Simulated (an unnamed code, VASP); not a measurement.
**CaF2 in VASP and in the unnamed code**

```
Ca F
1.0
     1.95244    1.12724    3.16622
    -1.95244    1.12724    3.16622
     0.00000   -2.25448    3.16622
Ca F
1 2
Direct
  0.00000 0.00000 0.00000
  0.25027 0.25027 0.25027
  0.74973 0.74973 0.74973
```

Alike in both runs: functional PBE; k mesh 6 × 6 × 6; occupations gaussian, width 0.1 eV; no spin polarisation.

The unnamed code relaxed the structure, and its values are those at the end. VASP's run is a single point on that final structure, the one shown.

```csv
,VASP,unnamed code
version,VASP 6.6.1,unnamed code
potentials or method,"VASP PAW PBE potentials, release 64 (Ca_sv, F), cutoff 600 eV","scalar-relativistic, plane waves, PAW"
valence electrons in the cell,24,24
```

|  | VASP | unnamed code | unnamed code less VASP |
| --- | --- | --- | --- |
| gap on the k mesh at the Fermi level (eV) | 7.13 | 7.15 | +0.019 |
| least direct gap on the mesh (eV) | 7.38 | 7.40 | +0.019 |
| pressure (GPa) | 0.2 | 0.1 | -0.19 |

How long it took:

- unnamed code: 13 s of wall time on 1 thread of an Intel Xeon Platinum 8259CL (Skylake/Cascade Lake), started by `dft run input.yaml --threads 1 --pin off --max-ram 2048MiB --backend cpu --events-out ev --progress --plain --runs-dir out`.

Each time is that of a single run on a shared host, so it is rough. The unnamed code's time covers its whole relaxation, of 8 steps. The unnamed code was a development build. These times show the scale of the cost.
